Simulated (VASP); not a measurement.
# HfS2 in VASP: a series of runs

Runs on HfS2. Level: PBE+D3(BJ). Tasks: single point.

Everything below comes from runs of VASP 6.6.1. Logs are shortened: lines on timing, memory, paths and dates and some standing lists are left out, and cuts for length are marked.

### Step 1. The cell of the first run

The cell holds a slab with vacuum, 3 atoms: a = 3.401 Å, b = 3.401 Å, c = 31.825 Å, α = 90.00°, β = 90.00°, γ = 120.00°.

### Step 2. Single point, PBE+D3(BJ)

INCAR reads:

```
  ALGO = Normal
  DIPOL = 0.5 0.5 0.500
  EDIFF = 1E-6
  ENCUT = 400
  GGA = PE
  GGA_COMPAT = False
  IDIPOL = 3
  ISIF = 2
  ISMEAR = 0
  IVDW = 12
  LASPH = True
  LCHARG = False
  LDIPOL = True
  LREAL = False
  LWAVE = False
  NBANDS = 18
  NELM = 120
  NELMDL = -8
  PREC = Accurate
  SIGMA = 0.02
```

KPOINTS reads:

```
k-points
0
Gamma
  9 9 1
```

POSCAR reads:

```
HfS2
1.0
    3.4010000000      0.0000000000      0.0000000000
   -1.7005000000      2.9453523983      0.0000000000
    0.0000000000      0.0000000000     31.8247012176
S Hf
2 1
Direct
    0.6666666667      0.3333333333      0.4554591262
    0.3333333333      0.6666666667      0.5445408738
    0.0000000000      0.0000000000      0.5000000000
```

Potentials or basis: VASP PAW PBE potentials, release 64 (S, Hf_pv).

The run is started by

```sh
> cat potpaw_PBE.64/S/POTCAR potpaw_PBE.64/Hf_pv/POTCAR > POTCAR
> mpirun -np 1 vasp_std > vasp.out
```

OUTCAR:

```text
EDIFF = 1E-6
   ENCUT = 400
   GGA = PE
   ISIF = 2
   ISMEAR = 0
   IVDW = 12
   LASPH = True
   LREAL = False
   NELM = 120
   NELMDL = -8
   PREC = Accurate
 IVDW          = 12

 ion  position               nearest neighbor table
   1  0.667  0.333  0.455-   3 2.42   3 2.42   3 2.42
   2  0.333  0.667  0.545-   3 2.42   3 2.42   3 2.42
   3  0.000  0.000  0.500-   1 2.42   2 2.42   1 2.42   2 2.42   1 2.42   2 2.42

  LATTYP: Found a hexagonal cell.
 ALAT       =     3.4010000000
 C/A-ratio  =     9.3574540481

  Lattice vectors:

 A1 = (   3.4010000000,   0.0000000000,   0.0000000000)
 A2 = (  -1.7005000000,   2.9453523983,   0.0000000000)
 A3 = (   0.0000000000,   0.0000000000,  31.8247012176)

Analysis of symmetry for initial positions (statically):
=====================================================================
 Subroutine PRICEL returns:
 Original cell was already a primitive cell.

 Routine SETGRP: Setting up the symmetry group for a
 hexagonal supercell.

 Subroutine GETGRP returns: Found 12 space group operations
 (whereof 12 operations were pure point group operations)
 out of a pool of 24 trial point group operations.

The static configuration has the point symmetry D_3d.

Analysis of symmetry for dynamics (positions and initial velocities):
=====================================================================
 Subroutine PRICEL returns:
 Original cell was already a primitive cell.

 Routine SETGRP: Setting up the symmetry group for a
 hexagonal supercell.

 Subroutine GETGRP returns: Found 12 space group operations
 (whereof 12 operations were pure point group operations)
 out of a pool of 24 trial point group operations.

The dynamic configuration has the point symmetry D_3d.

 Subroutine INISYM returns: Found 12 space group operations
 (whereof 12 operations are pure point group operations),
 and found     1 'primitive' translations

----------------------------------------------------------------------------------------

                                     Primitive cell

  volume of cell :     318.7926

  direct lattice vectors                    reciprocal lattice vectors
     3.401000000  0.000000000  0.000000000     0.294031167  0.169758974  0.000000000
    -1.700500000  2.945352398  0.000000000     0.000000000  0.339517947  0.000000000
     0.000000000  0.000000000 31.824701218     0.000000000  0.000000000  0.031422133

  length of vectors
     3.401000000  3.401000000 31.824701218     0.339517947  0.339517947  0.031422133

  position of ions in fractional coordinates (direct lattice)
     0.666666667  0.333333333  0.455459126
     0.333333333  0.666666667  0.544540874
     0.000000000  0.000000000  0.500000000

  ion indices of the primitive-cell ions
   primitive index   ion index
                 1           1
                 2           2
                 3           3

----------------------------------------------------------------------------------------

 KPOINTS: k-points

Automatic generation of k-mesh.
 Grid dimensions read from file:
 generate k-points for:    9    9    1

 Generating k-lattice:

  Cartesian coordinates                     Fractional coordinates (reciprocal lattice)
     0.032670130  0.018862108  0.000000000     0.111111111  0.000000000  0.000000000
     0.000000000  0.037724216  0.000000000     0.000000000  0.111111111  0.000000000
     0.000000000  0.000000000  0.031422133     0.000000000  0.000000000  1.000000000

  Length of vectors
     0.037724216  0.037724216  0.031422133

  Shift w.r.t. Gamma in fractional coordinates (k-lattice)
     0.000000000  0.000000000  0.000000000

 Subroutine IBZKPT returns following result:
 ===========================================

 Found     12 irreducible k-points:

 Following reciprocal coordinates:
            Coordinates               Weight
  0.000000  0.000000  0.000000      1.000000
  0.111111  0.000000  0.000000      6.000000
  0.222222 -0.000000  0.000000      6.000000
  0.333333 -0.000000  0.000000      6.000000
  0.444444 -0.000000  0.000000      6.000000
  0.111111  0.111111  0.000000      6.000000
  0.222222  0.111111  0.000000     12.000000
  0.333333  0.111111  0.000000     12.000000
  0.444444  0.111111  0.000000      6.000000
  0.222222  0.222222  0.000000      6.000000
  0.333333  0.222222  0.000000     12.000000
  0.333333  0.333333  0.000000      2.000000
   k-points           NKPTS =     12   k-points in BZ     NKDIM =     12   number of bands    NBANDS=     18
   number of dos      NEDOS =    301   number of ions     NIONS =      3
   total plane-waves  NPLWV = 120960
   dimension x,y,z NGX =    24 NGY =   24 NGZ =  210
   dimension x,y,z NGXF=    48 NGYF=   48 NGZF=  420
   ions per type =               2   1
   NGX,Y,Z   is equivalent  to a cutoff of  11.73, 11.73, 10.97 a.u.
   NGXF,Y,Z  is equivalent  to a cutoff of  23.46, 23.46, 21.94 a.u.
 SYSTEM =  unknown system
   PREC   = accura    normal or accurate (medium, high low for compatibility)
   ISTART =      0    job   : 0-new  1-cont  2-samecut
   ICHARG =      2    charge: 1-file 2-atom 10-const
   ISPIN  =      1    spin polarized calculation?
   LNONCOLLINEAR =      F non collinear calculations
   LSORBIT =      F    spin-orbit coupling
   LASPH  =      T    aspherical Exc in radial PAW
   ENCUT  =  400.0 eV  29.40 Ry    5.42 a.u.   5.55  5.55 51.90*2*pi/ulx,y,z
   NELM   =    120;   NELMIN=  2; NELMDL= -8     # of ELM steps
   EDIFF  = 0.1E-05   stopping-criterion for ELM
   LREAL  =      F    real-space projection
   EDIFFG = 0.1E-04   stopping-criterion for IOM
   NSW    =      0    number of steps for IOM
   IBRION =     -1    ionic relax: 0-MD 1-quasi-New 2-CG
   NFREE  =      0    steps in history (QN), initial steepest desc. (CG)
   ISIF   =      2    stress and relaxation
   ISYM   =      2    0-nonsym 1-usesym 2-fastsym
   POTIM  = 0.5000    time-step for ionic-motion
   TEBEG  =    0.0;   TEEND  =   0.0 temperature during run
   PSTRESS=    0.0 pullay stress
   NELECT =      22.0000    total number of electrons
   NUPDOWN=      -1.0000    fix difference up-down
   EMIN   =  10.00;   EMAX   =-10.00  energy-range for DOS
   EFERMI =   0.00;   METHOD = LEGACY
   ISMEAR =     0;   SIGMA  =   0.02  broadening in eV -4-tet -1-fermi 0-gaus
   EFERMI_NEDOS =   21; number of points for ismear=-14 and -15
   IALGO  =     38    algorithm
   IMIX   =      4    mixing-type and parameters
     AMIX     =   0.40;   BMIX     =  1.00
     AMIX_MAG =   1.60;   BMIX_MAG =  1.00
  volume/ion in A,a.u.               =     106.26       717.11
  Fermi-wavevector in a.u.,A,eV,Ry     =   0.671500  1.268952  6.135042  0.450913
  Thomas-Fermi vector in A             =   1.747339
   LORBIT       =      0    0 simple, 1 ext, 2 COOP (PROOUT), +10 PAW based schemes
   GGA     = PE    functional components
   LHFCALC =     F    Hartree Fock is set to
   AEXX    =    0.0000 exact exchange contribution
   IVDW    =    12    specifies the selected vdW correction
   LEPSILON=     F    determine dielectric tensor
   LRPA    =     F    only Hartree local field effects (RPA)
 non-spin polarized calculation
 Gauss-broadening in eV      SIGMA  =   0.02
  energy-cutoff  :      400.00
  volume of cell :      318.79
 maximum number of plane-waves:      5875
 NGX is ok and might be reduce to    24

 dipolmoment           0.000000      0.000000      0.000000 electrons x Angstroem

 number of electron      22.0000006 magnetization

 dipolmoment           0.000000      0.000000     -0.000000 electrons x Angstroem

 Free energy of the ion-electron system (eV)
  ---------------------------------------------------
  ext. energy  EPLUGINS =         0.00000000
  ---------------------------------------------------
  free energy    TOTEN  =       -22.29346235 eV

  energy without entropy =      -22.29346235  energy(sigma->0) =      -22.29346235

 E-fermi :  -3.8346     XC(G=0):  -2.2142

 val. band max:       -3.9354765097   @ k =   0.0000   0.0000   0.0000
 cond. band min:      -3.1571014788   @ k =   0.4444  -0.0000   0.0000
 fundamental gap:      0.7783750309
 Fermi energy:        -3.8345507835

 k-point     1 :       0.0000    0.0000    0.0000
  band No.  band energies     occupation
      1     -34.3198      2.00000
      2     -34.1019      2.00000
      3     -34.1019      2.00000
      4     -17.8054      2.00000
      5     -15.9926      2.00000
      6      -9.0107      2.00000
[... 10 lines left out ...]
     17       1.9414      0.00000
     18       2.1280      0.00000

 k-point     2 :       0.1111    0.0000    0.0000
  band No.  band energies     occupation
      1     -34.3092      2.00000
      2     -34.1525      2.00000
      3     -34.1128      2.00000
      4     -17.6089      2.00000
      5     -16.0083      2.00000
      6      -8.8021      2.00000
[... 10 lines left out ...]
     17       1.9035      0.00000
     18       2.1309      0.00000

 k-point     3 :       0.2222   -0.0000    0.0000
  band No.  band energies     occupation
      1     -34.2868      2.00000
      2     -34.2738      2.00000
      3     -34.1403      2.00000
      4     -17.0905      2.00000
      5     -16.0388      2.00000
      6      -8.3494      2.00000
[... 10 lines left out ...]
     17       2.4386      0.00000
     18       2.6317      0.00000

 k-point     4 :       0.3333   -0.0000    0.0000
  band No.  band energies     occupation
      1     -34.4175      2.00000
      2     -34.2509      2.00000
      3     -34.1713      2.00000
      4     -16.5411      2.00000
      5     -15.9492      2.00000
      6      -8.7575      2.00000
[... 123 lines left out ...]
      4     -16.1366      2.00000
      5     -16.0496      2.00000
      6      -8.5034      2.00000
[... 10 lines left out ...]
     17       3.7536      0.00000
     18       4.3117      0.00000

 k-point    11 :       0.3333    0.2222    0.0000
  band No.  band energies     occupation
      1     -34.4524      2.00000
      2     -34.2963      2.00000
      3     -34.2223      2.00000
      4     -16.0637      2.00000
      5     -15.7304      2.00000
      6      -8.9391      2.00000
[... 10 lines left out ...]
     17       4.1478      0.00000
     18       4.6548      0.00000

 k-point    12 :       0.3333    0.3333    0.0000
  band No.  band energies     occupation
      1     -34.3893      2.00000
      2     -34.3893      2.00000
      3     -34.2174      2.00000
      4     -15.8319      2.00000
      5     -15.8319      2.00000
      6      -8.3380      2.00000
[... 10 lines left out ...]
     17       4.4451      0.00000
     18       5.2109      0.00000

------------------------ aborting loop because EDIFF is reached ----------------------------------------

 vacuum level on the upper side and lower side of the slab       (xc-potential included)        -0.007        -0.007

 Edisp (eV)   -0.79045

 E8    (eV) :    -0.3634

  FORCE on cell =-STRESS in cart. coord.  units (eV):
  Direction    XX          YY          ZZ          XY          YZ          ZX
  --------------------------------------------------------------------------------------
  -------------------------------------------------------------------------------------
  Total       7.86190     7.86190     5.68706     0.00000     0.00000     0.00000
  in kB      39.51210    39.51210    28.58186     0.00000     0.00000     0.00000
  external pressure =       35.87 kB  Pullay stress =        0.00 kB

 VOLUME and BASIS-vectors are now :
 -----------------------------------------------------------------------------
  energy-cutoff  :      400.00
  volume of cell :      318.79
      direct lattice vectors                 reciprocal lattice vectors
     3.401000000  0.000000000  0.000000000     0.294031167  0.169758974  0.000000000
    -1.700500000  2.945352398  0.000000000     0.000000000  0.339517947  0.000000000
     0.000000000  0.000000000 31.824701218     0.000000000  0.000000000  0.031422133

 POSITION                                       TOTAL-FORCE (eV/Angst)
 -----------------------------------------------------------------------------------
      1.70050      0.98178     14.49485        -0.000000     -0.000000     -2.016791
     -0.00000      1.96357     17.32985         0.000000      0.000000      2.016791
      0.00000      0.00000     15.91235         0.000000     -0.000000      0.000000
 -----------------------------------------------------------------------------------
    total drift:                               -0.000000     -0.000000     -0.000000

  FREE ENERGIE OF THE ION-ELECTRON SYSTEM (eV)
  ---------------------------------------------------
  free  energy   TOTEN  =       -23.0839168255 eV

  energy  without entropy=      -23.0839168255  energy(sigma->0) =      -23.08391683

 vacuum level on the upper side and lower side of the slab         1.913         1.913
```

Wall time 1.8 min (1 thread of Intel Xeon 8481C, shared host); peak memory 0.36 GiB.

What came out:

* Free energy: -23.0839 eV
* Largest force: 2.017 eV/Å
* Band gap on the k mesh: 0.78 eV (least direct gap 1.94 eV)
* Dispersion energy per atom: -0.263 eV

Forces in eV/Å, atoms in the order of the input:
```
S    0.000  0.000 -2.017
S    0.000  0.000  2.017
Hf   0.000  0.000  0.000
```

Caveat: semilocal functionals underestimate gaps, and a narrow one can read as zero; spin-orbit coupling is left out, which moves the levels of the heavy elements.

### Step 3. Single point, PBE+D3(BJ)

This run uses another cell than the first one.

INCAR reads:

```
SYSTEM = HfS2
PREC = Accurate
ENCUT = 400
EDIFF = 1E-6
ISMEAR = 0
SIGMA = 0.02
LREAL = .FALSE.
LASPH = .TRUE.
NELM = 120
ALGO = Normal
ISIF = 2
LWAVE = .FALSE.
LCHARG = .FALSE.
LDIPOL = .TRUE.
IDIPOL = 3
DIPOL = 0.5 0.5 0.500
GGA = PE
IVDW = 12
NBANDS = 18
GGA_COMPAT = .FALSE.
NELMDL = -8
```

KPOINTS reads:

```
regular mesh
0
G
  9 9 1
  0 0 0
```

POSCAR reads:

```
HfS2
1.0
    3.4740000000      0.0000000000      0.0000000000
   -1.7370000000      3.0085722528      0.0000000000
    0.0000000000      0.0000000000     31.8247012176
S Hf
2 1
Direct
    0.6666666667      0.3333333333      0.4542650852
    0.3333333333      0.6666666667      0.5457349148
    0.0000000000      0.0000000000      0.5000000000
```

Potentials or basis: VASP PAW PBE potentials, release 64 (S, Hf_pv).

The run is started by

```sh
> cat potpaw_PBE.64/S/POTCAR potpaw_PBE.64/Hf_pv/POTCAR > POTCAR
> mpirun -np 1 vasp_std > vasp.out
```

It took 63 s on 1 thread of Intel Xeon (Emerald Rapids), shared host; peak memory 0.33 GiB.

The run converged. Its results:

* Free energy: -23.4460 eV
* Largest force: 0.831 eV/Å
* Band gap on the k mesh: 0.88 eV (least direct gap 1.99 eV)
* Dispersion energy per atom: -0.250 eV

Forces on the atoms (eV/Å):
```
S    0.000  0.000 -0.831
S    0.000  0.000  0.831
Hf   0.000  0.000  0.000
```

Levels at points of the mesh, in eV from the valence-band top:
| k point | band 8 | band 9 | band 10 | band 11 | band 12 | band 13 | band 14 | band 15 |
| --- | --- | --- | --- | --- | --- | --- | --- | --- |
| (0.00, 0.00, 0.00) | -2.82 | -1.34 | 0.00 | 0.00 | 2.00 | 2.00 | 2.57 | 5.36 |

Caveat: spin-orbit coupling is left out, which moves the levels of the heavy elements.

### Step 4. Single point, PBE+D3(BJ)

This run uses another cell than the first one.

INCAR reads:

```
SYSTEM = HfS2
PREC = Accurate
ENCUT = 400
EDIFF = 1E-6
ISMEAR = 0
SIGMA = 0.02
LREAL = .False.
LASPH = .True.
NELM = 120
ALGO = Normal
ISIF = 2
LWAVE = .False.
LCHARG = .True.
LDIPOL = .True.
IDIPOL = 3
DIPOL = 0.5 0.5 0.500
GGA = PE
IVDW = 12
LELF = .True.
LVHAR = .True.
LVACPOTAV = .True.
NBANDS = 18
GGA_COMPAT = .False.
NELMDL = -8
```

KPOINTS reads:

```
Automatic mesh
0
Gamma
  9 9 1
  0 0 0
```

POSCAR reads:

```
HfS2
1.0
    3.7630000000      0.0000000000      0.0000000000
   -1.8815000000      3.2588535945      0.0000000000
    0.0000000000      0.0000000000     31.8247012176
S Hf
2 1
Direct
    0.6666666667      0.3333333333      0.4530867552
    0.3333333333      0.6666666667      0.5469132448
    0.0000000000      0.0000000000      0.5000000000
```

The run is started by

```sh
> cat potpaw_PBE.64/S/POTCAR potpaw_PBE.64/Hf_pv/POTCAR > POTCAR
> mpirun -np 1 vasp_std > vasp.out
```

It took 2.4 min on 1 thread of Intel Xeon (Emerald Rapids), shared host; peak memory 0.42 GiB.

Results (log left out):

```
Free energy                : -23.3661 eV
Largest force              : 1.114 eV/Å
Band gap on the k mesh     : 1.40 eV (least direct gap 2.08 eV)
Dispersion energy per atom : -0.208 eV
```

Forces on the atoms (eV/Å):
```
S    0.000  0.000  1.114
S    0.000  0.000 -1.114
Hf   0.000  0.000  0.000
```

Levels at points of the mesh, in eV from the valence-band top:
| k point | band 9 | band 10 | band 11 | band 12 | band 13 | band 14 |
| --- | --- | --- | --- | --- | --- | --- |
| (0.00, 0.00, 0.00) | -0.66 | 0.00 | 0.00 | 2.08 | 2.08 | 2.66 |

Caveat: spin-orbit coupling is left out, which moves the levels of the heavy elements.

### Step 5. Overview

```csv
cell,gap on the mesh (eV),largest force (eV/Å)
"a = 3.401, b = 3.401, c = 31.825 Å, angles 90.0, 90.0, 120.0°, 3 atoms, atomic positions A",0.78,2.02
"a = 3.474, b = 3.474, c = 31.825 Å, angles 90.0, 90.0, 120.0°, 3 atoms, atomic positions B",0.88,0.83
"a = 3.763, b = 3.763, c = 31.825 Å, angles 90.0, 90.0, 120.0°, 3 atoms, atomic positions C",1.40,1.11
```

Alike in all rows: task single point; level PBE+D3(BJ); potentials or basis VASP PAW PBE potentials, release 64 (S, Hf_pv); no spin polarisation; k mesh 9 × 9 × 1; cutoff (eV) 400; smearing gaussian 0.02 eV.

Caveats: spin-orbit coupling is left out, which moves the levels of the heavy elements; semilocal functionals underestimate gaps, and a narrow one can read as zero (at least some runs).

Total energies depend on the potentials used, so only differences within one code and one set of settings carry meaning.
